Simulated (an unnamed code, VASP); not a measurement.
One calculation of TiTe, two programs

File INCAR:

```
PREC = Accurate
ENCUT = 500
EDIFF = 1E-6
ISMEAR = -1
SIGMA = 0.05
LREAL = False
LASPH = True
NELM = 120
ALGO = Normal
ISIF = 2
LWAVE = False
LCHARG = False
GGA = PE
NBANDS = 16
GGA_COMPAT = False
```

Contents of KPOINTS:

```
regular mesh
0
Gamma
  8 8 8
```

The input POSCAR:

```
TiTe
1.0
    0.0000000000      2.9878030777      2.9878030777
    2.9878030777      0.0000000000      2.9878030777
    2.9878030777      2.9878030777      0.0000000000
Ti Te
1 1
Direct
    0.5000000000      0.5000000000      0.5000000000
    0.0000000000      0.0000000000      0.0000000000
```

The input input.yaml:

```yaml
crystal:
  lattice:
    - [0.0, 2.9878030777, 2.9878030777]
    - [2.9878030777, 0.0, 2.9878030777]
    - [2.9878030777, 2.9878030777, 0.0]
  atoms:
    - { symbol: Ti, position: [0.5, 0.5, 0.5] }
    - { symbol: Te, position: [0.0, 0.0, 0.0] }
hamiltonian:
  xc: pbe
  pseudopotentials: { kind: paw, paw: { folder: soft_1 } }
kpoints:
  mp_grid: { grid: [8, 8, 8] }
scf:
  occupations: { method: fermi_dirac, width: 0.05 }
output:
  forces: true
  stress: true
  eigenvalues: true
```

Alike in both runs: task single point; functional PBE; k mesh 8 × 8 × 8; occupations fermi-dirac, width 0.05 eV; no spin polarisation.

|  | VASP | unnamed code |
| --- | --- | --- |
| version | VASP 6.6.1 | unnamed code |
| potentials or method | VASP PAW PBE potentials, release 64 (Ti_sv, Te) | unnamed-code PAW soft_1 |
| plane-wave cutoff (eV) | 500 | 420 |
| valence electrons in the cell | 18 | 28 |

```tsv
	VASP	unnamed code	unnamed code less VASP
gap on the k mesh at the Fermi level (eV)	none	none	-
pressure (GPa)	-8.9	-9.0	-0.01
```

A gap of «none» marks a metal or a gap that the smearing closes. VASP's potentials hold 18 valence electrons a cell and the unnamed code's 28, so a difference there can come from the potentials and not from the codes.

Neither program's run includes spin-orbit coupling.

How long it took:

- unnamed code: 1.5 s of wall time on 1 thread of an Intel Xeon at 2.3 GHz, started by `dft run input.yaml --threads 1 --pin off --max-ram 3584MiB --backend cpu --events-out ev --progress --plain --runs-dir out`.

Each time is that of a single run on a shared host, so it is rough. A time includes anything else that the run computed. The unnamed code was a development build. These times show the scale of the cost.
